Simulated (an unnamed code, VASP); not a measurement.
**One calculation of Nb2SnSe, two programs**

```
Nb Sn Se
1.0
     3.42214    0.00000    0.00000
    -1.71107    2.96366    0.00000
     0.00000    0.00000    7.65554
Nb Sn Se
2 1 1
Direct
  0.00000 0.00000 0.72740
  0.00000 0.00000 0.27260
  0.33333 0.66667 0.00000
  0.66667 0.33333 0.50000
```

Alike in both runs: functional PBE; k mesh 4 × 4 × 3; occupations gaussian, width 0.15 eV; no spin polarisation.

The unnamed code relaxed the structure, and its values are those at the end. VASP's run is a single point on that final structure, the one shown.

|  | VASP | unnamed code |
| --- | --- | --- |
| version | VASP 6.6.1 | unnamed code |
| potentials or method | VASP PAW PBE potentials, release 64 (Nb_sv, Sn_d, Se) | scalar-relativistic, plane waves, PAW |
| plane-wave cutoff (eV) | 500 | 420 |
| valence electrons in the cell | 46 | 56 |

|  | VASP | unnamed code | unnamed code less VASP |
| --- | --- | --- | --- |
| gap on the k mesh at the Fermi level (eV) | none | none | - |
| pressure (GPa) | -0.3 | -0.2 | +0.14 |
| rms of the force components (eV/Å) | 0.018 | 0.016 | -0.0020 |

A gap of «none» marks a metal or a gap that the smearing closes. The functional is the same, so the differences come from potentials, cutoffs and numerics. VASP's potentials hold 46 valence electrons a cell and the unnamed code's 56, so a difference there can come from the potentials and not from the codes.

The k mesh is coarse, so the values compare programs but aren't converged.

Cost of the runs:

|  | unnamed code | VASP |
| --- | --- | --- |
| wall time | 41 s | not given |
| run on | 1 thread | 1 core |
| processor | Intel Xeon at 2.5 GHz (Skylake/Cascade Lake) | Intel Xeon 8259CL |
| launch command | `dft run input.yaml --threads 1 --pin off --max-ram 2560MiB --backend cpu --events-out ev --progress --plain --runs-dir out` | `mpirun -np 1 vasp_std > vasp.out` |

Each run was timed once on a host shared with other jobs, which can slow it. The unnamed code's time covers its whole relaxation, of 8 steps. The unnamed code was a development build. These times show the scale of the cost.
